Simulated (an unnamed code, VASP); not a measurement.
## One calculation of Zn, two programs

```
Zn
1.0
     2.57489    0.00000    0.00000
     0.00000    4.71123    0.00000
     0.00000    0.00000   21.20320
Zn
6
Direct
  0.75000 0.75000 0.38884
  0.25000 0.25000 0.38880
  0.25000 0.75000 0.50002
  0.75000 0.25000 0.49998
  0.75000 0.75000 0.61120
  0.25000 0.25000 0.61116
```

Alike in both runs: task single point; functional LDA; k mesh 14 × 8 × 1; occupations fermi-dirac, width 0.08 eV; no spin polarisation.

|  | VASP | unnamed code |
| --- | --- | --- |
| version | VASP 6.6.1 | unnamed code |
| potentials or method | VASP PAW LDA potentials, release 64 (Zn) | PAW with the unnamed code's default frozen-core files, scalar-relativistic |
| plane-wave cutoff (eV) | 520 | 420 |
| valence electrons in the cell | 72 | 72 |

|  | VASP | unnamed code | unnamed code less VASP |
| --- | --- | --- | --- |
| rms of the force components (eV/Å) | 0.008 | 0.001 | -0.0073 |

LDA's correlation is that of Perdew and Zunger in VASP and of Perdew and Wang (1992) in the unnamed code. Atom by atom the forces differ by 0.009 eV/Å (rms over components). The unnamed code's warnings: xc potential rough in thin density.

Cost of the runs:

- unnamed code: 80 s of wall time on 2 threads of an Intel Xeon Platinum 8375C (Ice Lake), started by `dft run input.yaml --threads 2 --pin off --max-ram 4096MiB --backend cpu --events-out ev --progress --plain --runs-dir out`.

Each time is that of a single run on a host shared with other jobs, which can slow it. A time includes anything else that the run computed. The unnamed code was a development build.
